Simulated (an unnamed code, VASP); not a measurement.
CaS: VASP beside the unnamed code

```
CELL_PARAMETERS angstrom
2.83700 -2.86145 -0.15861
2.83700 2.86145 -0.15861
-2.67312 0.00000 3.01663
ATOMIC_POSITIONS crystal
Ca 0.00000 0.00000 0.00000
S 0.50000 0.50000 0.00000
```

Alike in both runs: functional PBE; k mesh 4 × 4 × 4; occupations gaussian, width 0.15 eV; no spin polarisation.

The unnamed code relaxed the structure, and its values are those at the end. VASP's run is a single point on that final structure, the one shown.

|  | VASP | unnamed code |
| --- | --- | --- |
| version | VASP 6.6.1 | unnamed code |
| potentials or method | VASP PAW PBE potentials, release 64 (Ca_sv, S), cutoff 500 eV | scalar-relativistic, plane waves, PAW |
| valence electrons in the cell | 16 | 16 |

The unnamed code gave:

- gap on the k mesh at the Fermi level (eV): 2.36
- least direct gap on the mesh (eV): 3.16
- pressure (GPa): 0.1

Question: Which values does VASP return?

Answer: gap on the k mesh at the Fermi level (eV): 2.36; least direct gap on the mesh (eV): 3.15; pressure (GPa): 0.3.

The k mesh is coarse, so the values compare programs but aren't converged.

Run times:

- unnamed code: 7 s of wall time on 1 thread of an Arm Neoverse V2, started by `dft run input.yaml --threads 1 --pin off --max-ram 2560MiB --backend cpu --events-out ev --progress --plain --runs-dir out`.

Each time is that of a single run on a shared host, so it is rough. The unnamed code's time covers its whole relaxation, of 7 steps. The unnamed code was a development build.
